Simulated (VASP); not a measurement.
Here is a VASP 6.6.1 calculation.

Contents of POSCAR:

```
Cl
1.0
    9.9665550000      0.0000000000      0.0000000000
    0.0000000000      9.9665550000      0.0000000000
    0.0000000000      0.0000000000      9.9665550000
Cl
24
Direct
    0.1133290289      0.8451064586      0.5384408153
    0.2908728242      0.7955607529      0.6098697092
    0.1549883586      0.0971047669      0.1417139623
    0.0138362754      0.2290761452      0.1043389617
    0.8378521967      0.6935094423      0.9945261929
    0.9673753870      0.8416448813      0.9657900849
    0.8700097476     -0.0368532557      0.4730220222
    0.9003512247      0.1646607077      0.4830555794
    0.2329892325      0.1052720825      0.8195409547
    0.3136991669      0.1617108419      0.6541176966
    0.4513595721      0.8930367614      0.3178931938
    0.4553228272      0.9442079033      0.1259211433
    0.7320583692      0.5370461509      0.6259535015
    0.5790064872      0.6443249448      0.5363538354
   -0.0165854701      0.4952664185      0.4370818201
    0.1892730236      0.4589248742      0.4048239336
    0.5559192720      0.4919553447      0.1154561431
    0.6202945752      0.4443260485     -0.0681077865
    0.6394486360     -0.0299401348      0.7869017930
    0.6372011191      0.1595235264      0.8794011572
    0.5225777613      0.1912596680      0.3697967853
    0.4833164519      0.3843354098      0.4117270210
    0.2109254401      0.4620754112      0.9313147823
    0.1218274519      0.4713564517      0.7519147790
```

Contents of INCAR.step1:

```
SYSTEM = Cl
ALGO     = Normal         ! electronic algorithm
EDIFF    = 1E-4           ! SCF threshold, eV
ENCUT    = 520            ! plane-wave cutoff, eV
GGA      = PE             ! functional
ISMEAR   = -1             ! smearing method
LASPH    = .True.         ! aspherical terms in the spheres
LCHARG   = .False.        ! write CHGCAR
LREAL    = Auto         
LWAVE    = .True.         ! write WAVECAR
NBANDS   = 102            ! bands
NELM     = 60             ! most SCF steps
PREC     = Accurate       ! precision mode
SIGMA    = 0.05           ! smearing width, eV
```

Contents of INCAR.step2:

```
SYSTEM = Cl
ALGO     = Normal         ! electronic algorithm
EDIFF    = 1E-6           ! SCF threshold, eV
ENCUT    = 520            ! plane-wave cutoff, eV
ISIF     = 2              ! what is computed and relaxed
ISMEAR   = -1             ! smearing method
ISTART   = 1            
LASPH    = .True.         ! aspherical terms in the spheres
LCHARG   = .False.        ! write CHGCAR
LMIXTAU  = .True.       
LREAL    = Auto         
LWAVE    = .False.        ! write WAVECAR
METAGGA  = R2SCAN         ! meta-GGA
NBANDS   = 102            ! bands
NELM     = 60             ! most SCF steps
PREC     = Accurate       ! precision mode
SIGMA    = 0.05           ! smearing width, eV
```

File KPOINTS:

```
k-points
0
Gamma
  1 1 1
  0 0 0
```

Potentials or basis: VASP PAW PBE potentials, release 64 (Cl).

Run with:

```sh
$ cat potpaw_PBE.64/Cl/POTCAR > POTCAR
$ cp INCAR.step1 INCAR
$ mpirun -np 1 vasp_gam > vasp.out
$ cp INCAR.step2 INCAR
$ mpirun -np 1 vasp_gam > vasp.out
```

Problem. Predict the pressure.

Solution. -0.4 GPa.

Problem. What does it give for the largest force?

Solution. 1.503 eV/Å.

Forces in eV/Å, atoms in the order of the input:
```
Cl  -0.203  0.283 -0.069
Cl   0.706 -0.337  0.186
Cl   0.340 -0.247  0.058
Cl  -0.444  0.219  0.011
Cl   0.007 -0.013 -0.051
Cl   0.044  0.026  0.022
Cl  -0.303  0.927 -0.116
Cl  -0.029 -0.831 -0.049
Cl  -0.558 -0.426  1.301
Cl   0.607  0.397 -1.317
Cl  -0.060 -0.124  0.127
Cl   0.023 -0.051 -0.179
Cl  -0.874  0.661 -0.617
Cl   0.873 -0.394  0.704
Cl   1.382 -0.309 -0.129
Cl  -1.337  0.131  0.125
Cl   0.041 -0.154 -0.140
Cl  -0.094  0.148  0.158
Cl  -0.029  1.195  0.661
Cl  -0.019 -1.246 -0.742
Cl  -0.272  0.341  0.059
Cl   0.184 -0.326  0.006
Cl  -0.061  0.134 -0.298
Cl   0.077 -0.001  0.288
```

Caveat: the k points lie up to 0.63 Å⁻¹ apart; the PAW data sets were made with another functional, which shifts forces and pressure a little.

Timing: the r2SCAN single point behind this (24 atoms in its input) took 9.4 min of wall time on one MPI rank of Intel Xeon Platinum 8488C (Sapphire Rapids). The host was shared with other jobs.
